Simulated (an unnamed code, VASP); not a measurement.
# One calculation of GeH, two programs

```xyz
4
Lattice="4.0519 0.0000 0.0000 -2.0260 3.4743 0.0000 0.0000 0.0000 31.3716" Properties=species:S:1:pos:R:3 pbc="T T T"
Ge    0.0000    2.3131   10.3631
Ge    2.0260    1.1613    9.6369
H     0.0000    2.3124   11.8983
H     2.0260    1.1620    8.1017
```

Change from the starting cell: uniaxial_x strain +1.0%.

Alike in both runs: task single point; functional PBE; k mesh 12 × 12 × 1; occupations fermi-dirac, width 0.02 eV; no spin polarisation.

```csv
,VASP,unnamed code
version,VASP 6.6.1,unnamed code
potentials or method,"VASP PAW PBE potentials, release 64 (Ge_d, H)","plane waves, PAW"
plane-wave cutoff (eV),410,420
valence electrons in the cell,30,30
```

The unnamed code gave:

| Property | Result |
| --- | --- |
| gap on the k mesh at the Fermi level (eV) | 1.11 |
| rms of the force components (eV/Å) | 0.106 |

Q: What did VASP give for the same quantities?

A: gap on the k mesh at the Fermi level (eV): 1.11; rms of the force components (eV/Å): 0.095.

Atom by atom the forces differ by 0.014 eV/Å (rms over components).

Time and hardware:

|  | VASP | unnamed code |
| --- | --- | --- |
| wall time | not given | 11 s |
| run on | 1 core | 2 threads |
| processor | virtual AMD Turin | AMD EPYC 7R13 (Zen 3) |
| launch command | `mpirun -np 1 vasp_std > vasp.out` | `dft run input.yaml --threads 2 --pin off --max-ram 20275MiB --backend cpu --events-out ev --progress --plain --runs-dir out` |

Each time is that of a single run on a shared host, so it is rough. A run may also have computed things that aren't shown. The unnamed code was a development build. These times show the scale of the cost.
